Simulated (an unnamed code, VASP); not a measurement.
GaSb in VASP and in the unnamed code

Contents of INCAR:

```
SYSTEM = GaSb
ALGO = Normal ; EDIFF = 1E-7
ENCUT = 520 ; GGA = PS
ISIF = 2 ; ISMEAR = 0
LASPH = .True. ; LCHARG = .False.
LREAL = .False. ; LWAVE = .False.
NBANDS = 16 ; NELM = 80
PREC = Accurate ; SIGMA = 0.15
```

File KPOINTS:

```
k-points
0
Gamma
  18 18 18
  0 0 0
```

Contents of POSCAR:

```
GaSb
1.0
    0.0000000000      3.2083948021      3.1320044496
    3.2083948021      0.0000000000      3.1320044496
    3.2083948021      3.2083948021      0.0000000000
Ga Sb
1 1
Direct
    0.0000000000      0.0000000000      0.0000000000
    0.7500000000      0.7500000000      0.7500000000
```

Input for the unnamed code:

```yaml
crystal:
  lattice:
    - [0.0, 3.2083948021, 3.1320044496]
    - [3.2083948021, 0.0, 3.1320044496]
    - [3.2083948021, 3.2083948021, 0.0]
  atoms:
    - { symbol: Ga, position: [0.0, 0.0, 0.0] }
    - { symbol: Sb, position: [0.75, 0.75, 0.75] }
basis:
  ecutwfc: 420
kpoints:
  mp_grid: { grid: [18, 18, 18] }
hamiltonian:
  xc: pbesol
scf:
  occupations: { method: gaussian, width: 0.15 }
output:
  forces: true
  stress: true
  eigenvalues: true
```

Change from the starting cell: strain +0.050 along x and y, +0.025 along z, atoms carried along.

Alike in both runs: task single point; functional PBEsol; k mesh 18 × 18 × 18; occupations gaussian, width 0.15 eV; no spin polarisation.

```csv
,VASP,unnamed code
version,VASP 6.6.1,unnamed code
potentials or method,"VASP PAW PBE potentials, release 64 (Ga_d, Sb)","scalar-relativistic, plane waves, PAW"
plane-wave cutoff (eV),520,420
valence electrons in the cell,18,28
```

```tsv
	VASP	unnamed code	unnamed code less VASP
gap on the k mesh at the Fermi level (eV)	0.09	0.09	0.000
least direct gap on the mesh (eV)	0.12	0.12	0.000
pressure (GPa)	-4.7	-4.7	-0.06
traceless stress, the component that is largest in VASP (GPa)	0.62	0.62	0.000
```

VASP's potentials were made for PBE, not for PBEsol. With one functional, cell and mesh, what is left measures potentials, basis and numerics. VASP's potentials hold 18 valence electrons a cell and the unnamed code's 28, so a difference there can come from the potentials and not from the codes.

Neither program's run includes spin-orbit coupling.

How long it took:

|  | VASP | unnamed code |
| --- | --- | --- |
| wall time | not given | 13 s |
| run on | 1 core | 2 threads |
| processor | AMD EPYC 7R13 (Zen 3) | Intel Xeon 6975P-C (Granite Rapids) |
| launch command | `mpirun -np 1 vasp_std > vasp.out` | `dft run input.yaml --threads 2 --pin off --max-ram 5120MiB --backend cpu --events-out ev --progress --plain --runs-dir out` |

Each run was timed once on a host shared with other jobs, which can slow it. A run may also have computed things that aren't shown. The unnamed code was a development build. These times show the scale of the cost.
